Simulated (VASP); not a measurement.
Here is a VASP 6.6.1 calculation.

INCAR

```
PREC     = Accurate       # precision mode
ENCUT    = 520            # plane-wave cutoff, eV
EDIFF    = 1E-6           # SCF threshold, eV
ISMEAR   = -1             # smearing method
SIGMA    = 0.01           # smearing width, eV
LREAL    = Auto         
LASPH    = True           # aspherical terms in the spheres
NELM     = 80             # most SCF steps
ALGO     = Normal         # electronic algorithm
ISIF     = 2              # what is computed and relaxed
LWAVE    = False          # write WAVECAR
LCHARG   = True           # write CHGCAR
GGA      = PE             # functional
LELF     = True           # ELF
LVHAR    = True         
NELECT   = 178.0        
NBANDS   = 108            # bands
```

KPOINTS

```
Automatic mesh
0
Gamma
  1 1 1
  0.25 0.25 0.25
```

Contents of POSCAR:

```
LiHf8O16
1.0
    0.0000000000      5.0697034800      5.1017273300
    5.2943205200      0.0000000000      5.1017273300
    5.2943205200      5.0697034800      0.0000000000
Hf O Li
8 16 1
Direct
    0.2367575906      0.0004765698      0.0273829070
    0.7280857791      0.5137489154      0.5434787267
    0.2722038815      0.4709746058      0.9931056233
    0.7693670040      0.9640531551      0.4999316888
    0.2216528072      0.0163258070      0.5169730345
    0.7123857821      0.5325478628     -0.0014664918
    0.2595948490      0.4860026230      0.4769239661
    0.7524263043      0.9867677815      0.9786049156
    0.0396852876      0.3340867462      0.0203249282
    0.5358038595      0.8317923581      0.5419461552
    0.4065874835      0.4729987252      0.6603467112
    0.9063246272      0.9582346455      0.1654272063
    0.0998700342      0.3775764937      0.3490005968
    0.6019425338      0.8827305014      0.8529315094
    0.3419115055      0.6407125501      0.1190085481
    0.8377323254      0.1484691461      0.6148920794
    0.1256887241      0.8636803021      0.4043647614
    0.6289464110      0.3570927626      0.9081914179
    0.3972740894      0.0857013502      0.1432545650
    0.9007703931      0.5880469248      0.6442160210
    0.2211165590      0.1607309750      0.7033530907
    0.7233100175      0.6401428976      0.2152269243
    0.0805450013      0.7862484814      0.8405853998
    0.5995525389      0.2861745311      0.3363854343
    0.9025581342      0.3160203193      0.2976410538
```

Potentials or basis: VASP PAW PBE potentials, release 64 (Hf_pv, O, Li_sv).

Run with:

```console
$ cat potpaw_PBE.64/Hf_pv/POTCAR potpaw_PBE.64/O/POTCAR potpaw_PBE.64/Li_sv/POTCAR > POTCAR
$ mpirun -np 1 vasp_std > vasp.out
```

(1) Predict the largest force.

Answers

(1) 0.219 eV/Å.

Caveat: the cell carries a net charge on a neutralising background, which shifts energy and pressure.

The PBE single point behind this (25 atoms in its input) took 3.4 min on one MPI rank of Intel Xeon Platinum 8488C (Sapphire Rapids). The host was shared with other jobs, which can slow a run.
